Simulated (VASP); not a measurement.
# Nb (Fm-3m) in VASP: a series of runs

The runs below take Nb through single point, relaxation of cell and atoms, with LDA.

Everything below comes from runs of VASP 6.6.1. Logs are shortened: lines on timing, memory, paths and dates and some standing lists are left out, and cuts for length are marked.

### 1 The cell of the first run

The structure is cubic, space group Fm-3m (No. 225). Conventional cell: a = 4.142 Å, b = 4.142 Å, c = 4.142 Å, α = 90.00°, β = 90.00°, γ = 90.00°. Nb (site symmetry m-3m) has 12 Nb at 2.93 Å within 3.9 Å.

This isn't the form of Nb at room conditions, which is bcc.

### 2 Single point, LDA

The input, INCAR:

```
SYSTEM = Nb
PREC = Accurate ; ENCUT = 500
EDIFF = 1E-6 ; ISMEAR = 1
SIGMA = 0.1 ; LREAL = .False.
LASPH = .True. ; NELM = 120
ALGO = Normal ; ISIF = 2
LWAVE = .False. ; LCHARG = .False.
NBANDS = 34 ; GGA_COMPAT = .False.
```

The input, KPOINTS:

```
regular mesh
0
Gamma
  6 6 6
  0 0 0
```

The input, POSCAR:

```
Nb
1.0
    4.1423150630      0.0000000000      0.0000000000
    0.0000000000      4.1423150630      0.0000000000
    0.0000000000      0.0000000000      4.1423150630
Nb
4
Direct
    0.0000000000      0.0000000000      0.0000000000
    0.0000000000      0.5000000000      0.5000000000
    0.5000000000      0.0000000000      0.5000000000
    0.5000000000      0.5000000000      0.0000000000
```

Potentials or basis: VASP PAW LDA potentials, release 64 (Nb_sv).

Run with:

```
cat potpaw_LDA.64/Nb_sv/POTCAR > POTCAR
mpirun -np 1 vasp_std > vasp.out
```

OUTCAR:

```text
SYSTEM = Nb
   PREC = Accurate
   ENCUT = 500
   EDIFF = 1E-6
   ISMEAR = 1
   LREAL = .False.
   LASPH = .True.
   NELM = 120
   ISIF = 2

 ion  position               nearest neighbor table
   1  0.000  0.000  0.000-   2 2.93   3 2.93   4 2.93   2 2.93   3 2.93   2 2.93   4 2.93   2 2.93
                             3 2.93   4 2.93   3 2.93   4 2.93
   2  0.000  0.500  0.500-   1 2.93   3 2.93   4 2.93   1 2.93   4 2.93   1 2.93   3 2.93   1 2.93
                             3 2.93   4 2.93   4 2.93   3 2.93
   3  0.500  0.000  0.500-   1 2.93   2 2.93   4 2.93   1 2.93   4 2.93   2 2.93   4 2.93   4 2.93
                             1 2.93   2 2.93   1 2.93   2 2.93
   4  0.500  0.500  0.000-   1 2.93   2 2.93   3 2.93   2 2.93   3 2.93   1 2.93   3 2.93   3 2.93
                             1 2.93   2 2.93   2 2.93   1 2.93

  LATTYP: Found a simple cubic cell.
 ALAT       =     4.1423150630

  Lattice vectors:

 A1 = (   4.1423150630,   0.0000000000,   0.0000000000)
 A2 = (   0.0000000000,   4.1423150630,   0.0000000000)
 A3 = (   0.0000000000,   0.0000000000,   4.1423150630)

Analysis of symmetry for initial positions (statically):
=====================================================================
 Subroutine PRICEL returns following result:

  LATTYP: Found a face centered cubic cell.
 ALAT       =     4.1423150630

  Lattice vectors:

 A1 = (   2.0711575315,  -2.0711575315,   0.0000000000)
 A2 = (   2.0711575315,   0.0000000000,   2.0711575315)
 A3 = (   0.0000000000,  -2.0711575315,   2.0711575315)

   4 primitive cells build up your supercell.

 Routine SETGRP: Setting up the symmetry group for a
 simple cubic supercell.

 Subroutine GETGRP returns: Found 48 space group operations
 (whereof 48 operations were pure point group operations)
 out of a pool of 48 trial point group operations.

The static configuration has the point symmetry O_h .

Analysis of symmetry for dynamics (positions and initial velocities):
=====================================================================
 Subroutine PRICEL returns following result:

  LATTYP: Found a face centered cubic cell.
 ALAT       =     4.1423150630

  Lattice vectors:

 A1 = (   2.0711575315,  -2.0711575315,   0.0000000000)
 A2 = (   2.0711575315,   0.0000000000,   2.0711575315)
 A3 = (   0.0000000000,  -2.0711575315,   2.0711575315)

   4 primitive cells build up your supercell.

 Routine SETGRP: Setting up the symmetry group for a
 simple cubic supercell.
[... 96 lines left out ...]
   ENCUT  =  500.0 eV  36.75 Ry    6.06 a.u.   7.55  7.55  7.55*2*pi/ulx,y,z
   NELM   =    120;   NELMIN=  2; NELMDL= -5     # of ELM steps
   EDIFF  = 0.1E-05   stopping-criterion for ELM
   LREAL  =      F    real-space projection
   EDIFFG = 0.1E-04   stopping-criterion for IOM
   NSW    =      0    number of steps for IOM
   IBRION =     -1    ionic relax: 0-MD 1-quasi-New 2-CG
   NFREE  =      0    steps in history (QN), initial steepest desc. (CG)
   ISIF   =      2    stress and relaxation
   ISYM   =      2    0-nonsym 1-usesym 2-fastsym
   POTIM  = 0.5000    time-step for ionic-motion
   TEBEG  =    0.0;   TEEND  =   0.0 temperature during run
   PSTRESS=    0.0 pullay stress
   NELECT =      52.0000    total number of electrons
   NUPDOWN=      -1.0000    fix difference up-down
   EMIN   =  10.00;   EMAX   =-10.00  energy-range for DOS
   EFERMI =   0.00;   METHOD = LEGACY
   ISMEAR =     1;   SIGMA  =   0.10  broadening in eV -4-tet -1-fermi 0-gaus
   EFERMI_NEDOS =   21; number of points for ismear=-14 and -15
   IALGO  =     38    algorithm
   IMIX   =      4    mixing-type and parameters
     AMIX     =   0.40;   BMIX     =  1.00
     AMIX_MAG =   1.60;   BMIX_MAG =  1.00
  volume/ion in A,a.u.               =      17.77       119.91
  Fermi-wavevector in a.u.,A,eV,Ry     =   1.475139  2.787608 29.606737  2.176034
  Thomas-Fermi vector in A             =   2.589824
   LORBIT       =      0    0 simple, 1 ext, 2 COOP (PROOUT), +10 PAW based schemes
   GGA     = CA    functional components
   LHFCALC =     F    Hartree Fock is set to
   AEXX    =    0.0000 exact exchange contribution
   IVDW    =     0    specifies the selected vdW correction
   LEPSILON=     F    determine dielectric tensor
   LRPA    =     F    only Hartree local field effects (RPA)
 non-spin polarized calculation
 Methfessel and Paxton  Order N= 1 SIGMA  =   0.10
  energy-cutoff  :      500.00
  volume of cell :       71.08
 maximum number of plane-waves:      1856
   NGX = 15   NGY = 15   NGZ = 15

 number of electron      51.9999996 magnetization

 Free energy of the ion-electron system (eV)
  ---------------------------------------------------
  ext. energy  EPLUGINS =         0.00000000
  ---------------------------------------------------
  free energy    TOTEN  =       -43.53476963 eV

  energy without entropy =      -43.53227807  energy(sigma->0) =      -43.53393911

 E-fermi :  11.5643     XC(G=0): -12.7879

 val. band max:       11.5348971649   @ k =   0.3333   0.1667   0.1667
 cond. band min:      11.5922850467   @ k =   0.0000   0.0000   0.0000
 fundamental gap:      0.0573878818
 Fermi energy:        11.5643302096

 k-point     1 :       0.0000    0.0000    0.0000
  band No.  band energies     occupation
      1     -42.8850      2.00000
      2     -42.5563      2.00000
      3     -42.5563      2.00000
      4     -42.5563      2.00000
      5     -19.6506      2.00000
      6     -19.6506      2.00000
[... 729 lines left out ...]
     33      16.5283      0.00000
     34      16.5283      0.00000

------------------------ aborting loop because EDIFF is reached ----------------------------------------

  FORCE on cell =-STRESS in cart. coord.  units (eV):
  Direction    XX          YY          ZZ          XY          YZ          ZX
  --------------------------------------------------------------------------------------
  -------------------------------------------------------------------------------------
  Total       -0.0165322     -0.0165322     -0.0165322      0.0000000      0.0000000     -0.0000000
  in kB       -0.3726601     -0.3726601     -0.3726601      0.0000000      0.0000000     -0.0000000
  external PRESSURE =      -0.3726601 kB  Pullay stress =       0.0000000 kB

 VOLUME and BASIS-vectors are now :
 -----------------------------------------------------------------------------
  energy-cutoff  :      500.00
  volume of cell :       71.08
      direct lattice vectors                 reciprocal lattice vectors
     4.142315063  0.000000000  0.000000000     0.241410898  0.000000000  0.000000000
     0.000000000  4.142315063  0.000000000     0.000000000  0.241410898  0.000000000
     0.000000000  0.000000000  4.142315063     0.000000000  0.000000000  0.241410898

 POSITION                                       TOTAL-FORCE (eV/Angst)
 -----------------------------------------------------------------------------------
      0.00000      0.00000      0.00000        -0.000000      0.000000      0.000000
      0.00000      2.07116      2.07116        -0.000000      0.000000     -0.000000
      2.07116      0.00000      2.07116         0.000000     -0.000000     -0.000000
      2.07116      2.07116      0.00000         0.000000     -0.000000      0.000000
 -----------------------------------------------------------------------------------
    total drift:                                0.000000      0.000000     -0.000000

  FREE ENERGIE OF THE ION-ELECTRON SYSTEM (eV)
  ---------------------------------------------------
  free  energy   TOTEN  =       -43.5347696311 eV

  energy  without entropy=      -43.5322780652  energy(sigma->0) =      -43.53393911
```

stdout:

```text
POSCAR found type information on POSCAR Nb
 POSCAR found :  1 types and       4 ions
 scaLAPACK will be used
 LDA part: xc-table for (Slater(with rela. corr.)+CA(PZ))
 , standard interpolation
 POSCAR, INCAR and KPOINTS ok, starting setup
 FFT: planning ... GRIDC
 FFT: planning ... GRID_SOFT
 FFT: planning ... GRID
 WAVECAR not read
 entering main loop
```

It took 62 s on 1 thread of Intel Xeon (Emerald Rapids), shared host; peak memory 0.16 GiB.

What came out:

```yaml
Free_energy: -43.5348 eV
Pressure: 0.0 GPa
Band_gap_on_the_k_mesh: zero (bands 26 and 27 overlap by 1.64 eV)
```

Levels at points of the mesh, in eV from the Fermi level:
```
           k point  band 22  band 23  band 24  band 25  band 26  band 27  band 28  band 29  band 30  band 31
(0.00, 0.00, 0.00)    -3.62    -3.62     0.03     0.03     0.03     2.81     2.81     3.96     3.96     3.96
(0.50, 0.00, 0.00)    -2.15    -1.18    -1.18    -1.18    -1.18     0.63     0.63     1.91     1.91     1.97
(0.50, 0.50, 0.00)    -1.28    -1.28    -1.28    -1.13    -1.13    -1.13    -1.13     1.29     1.29     1.29
(0.50, 0.50, 0.50)    -0.19    -0.19    -0.19    -0.19    -0.19    -0.19    -0.19     1.64     1.64     1.64
```

### 3 Relaxation of cell and atoms, LDA

This run uses another cell than the first one, of 18.39 Å³/atom.

The input, INCAR:

```
SYSTEM = Nb
PREC = Accurate
ENCUT = 500
EDIFF = 1E-7
ISMEAR = 1
SIGMA = 0.1
LREAL = .FALSE.
LASPH = .TRUE.
NELM = 120
ALGO = Normal
ISIF = 3
LWAVE = .FALSE.
LCHARG = .FALSE.
GGA = CA
IBRION = 2
NSW = 80
EDIFFG = -0.03
GGA_COMPAT = .FALSE.
NELMIN = 4
```

The input, KPOINTS:

```
regular mesh
0
G
  6 6 6
  0 0 0
```

The input, POSCAR:

```
Nb
1.0
    4.1900000000      0.0000000000      0.0000000000
    0.0000000000      4.1900000000      0.0000000000
    0.0000000000      0.0000000000      4.1900000000
Nb
4
Direct
    0.0000000000      0.0000000000      0.0000000000
    0.0000000000      0.5000000000      0.5000000000
    0.5000000000      0.0000000000      0.5000000000
    0.5000000000      0.5000000000      0.0000000000
```

Potentials or basis: VASP PAW LDA potentials, release 64 (Nb_sv).

Run with:

```
cat potpaw_LDA.64/Nb_sv/POTCAR > POTCAR
mpirun -np 1 vasp_std > vasp.out
```

Run time: 1.7 min. Hardware: 1 thread of Intel Xeon (Emerald Rapids), shared host; peak memory 0.17 GiB.

The run converged. Its results:

```yaml
Free_energy: -43.5373 eV
Relaxed_volume: 17.78 Å³/atom
Relaxed_cell: a = 4.143 Å, b = 4.143 Å, c = 4.143 Å, α = 90.00°, β = 90.00°, γ = 90.00°
Space_group_after_relaxing_to_0.1_Å: Fm-3m (No. 225)
Energy_gained_by_relaxing: 12.0 meV/atom
Ionic_steps: 3
Pressure_after_relaxing: -0.2 GPa
Band_gap_on_the_k_mesh: zero (bands 26 and 27 overlap by 1.64 eV)
```

Step by step:
```
step  energy change (eV)  largest force (eV/Å)  pressure (GPa)  volume (Å³)
   1              0.0000                0.0000           -6.05        73.56
   2              0.1447                0.0000           13.77        66.41
   3             -0.0480                0.0000           -0.15        71.14
```

Final structure:
```xyz
4
Lattice="4.1435 0.0000 0.0000 0.0000 4.1435 0.0000 0.0000 0.0000 4.1435" Properties=species:S:1:pos:R:3 pbc="T T T"
Nb    0.0000    0.0000    0.0000
Nb    0.0000    2.0717    2.0717
Nb    2.0717    0.0000    2.0717
Nb    2.0717    2.0717    0.0000
```

Levels at points of the mesh, in eV from the Fermi level:
| k point | band 22 | band 23 | band 24 | band 25 | band 26 | band 27 | band 28 | band 29 | band 30 | band 31 |
| --- | --- | --- | --- | --- | --- | --- | --- | --- | --- | --- |
| (0.00, 0.00, 0.00) | -3.61 | -3.61 | 0.03 | 0.03 | 0.03 | 2.80 | 2.80 | 3.95 | 3.95 | 3.95 |
| (0.50, 0.00, 0.00) | -2.14 | -1.18 | -1.18 | -1.18 | -1.18 | 0.63 | 0.63 | 1.91 | 1.92 | 1.97 |
| (0.50, 0.50, 0.00) | -1.27 | -1.27 | -1.27 | -1.13 | -1.13 | -1.13 | -1.13 | 1.29 | 1.29 | 1.29 |
| (0.50, 0.50, 0.50) | -0.19 | -0.19 | -0.19 | -0.19 | -0.19 | -0.19 | -0.19 | 1.64 | 1.64 | 1.64 |

The gap in the log of VASP goes by the Fermi energy; the results here count the filled bands.